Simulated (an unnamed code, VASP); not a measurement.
## CuI in VASP and in the unnamed code

Contents of INCAR:

```
PREC = Accurate ; ENCUT = 520
EDIFF = 1E-7 ; ISMEAR = -1
SIGMA = 0.03 ; LREAL = F
LASPH = T ; NELM = 80
ALGO = Normal ; ISIF = 2
LWAVE = F ; LCHARG = F
GGA = PE ; NBANDS = 16
```

KPOINTS

```
regular mesh
0
Gamma
  3 3 3
```

POSCAR

```
CuI
1.0
    0.0000000000      3.0315000000      3.0315000000
    3.0315000000      0.0000000000      3.0315000000
    3.0315000000      3.0315000000      0.0000000000
I Cu
1 1
Direct
    0.0000000000      0.0000000000      0.0000000000
    0.7500000000      0.7500000000      0.7500000000
```

File input.yaml:

```yaml
crystal:
  lattice:
    - [0.0, 3.0315, 3.0315]
    - [3.0315, 0.0, 3.0315]
    - [3.0315, 3.0315, 0.0]
  atoms:
    - { symbol: I, position: [0.0, 0.0, 0.0] }
    - { symbol: Cu, position: [0.75, 0.75, 0.75] }
kpoints:
  mp_grid: { grid: [3, 3, 3] }
scf:
  occupations: { method: fermi_dirac, width: 0.03 }
hamiltonian:
  xc: pbe
  pseudopotentials: { kind: all_electron, lapw: { basis_error: 0.002 } }
output:
  forces: true
  stress: true
  eigenvalues: true
```

Alike in both runs: task single point; functional PBE; k mesh 3 × 3 × 3; occupations fermi-dirac, width 0.03 eV; no spin polarisation.

```csv
,VASP,unnamed code
version,VASP 6.6.1,unnamed code
potentials or method,"VASP PAW PBE potentials, release 64 (I, Cu), cutoff 520 eV","all-electron LAPW, scalar-relativistic"
```

```csv
,VASP,unnamed code,unnamed code less VASP
gap on the k mesh at the Fermi level (eV),1.14,1.12,-0.021
least direct gap on the mesh (eV),1.14,1.12,-0.021
pressure (GPa),1.4,1.3,-0.02
```

The unnamed code ran all-electron here, and VASP with PAW potentials.

The k mesh is coarse, so the values compare programs but aren't converged. Spin-orbit coupling is off throughout.

Cost of the runs:

- unnamed code: 3.4 s of wall time on 1 thread of an Intel Xeon Platinum 8375C (Ice Lake), started by `dft run input.yaml --threads 1 --pin off --max-ram 3072MiB --backend cpu --events-out ev --progress --plain --runs-dir out`.

Each time is that of a single run on a host shared with other jobs, which can slow it. A time includes anything else that the run computed. The unnamed code was a development build.
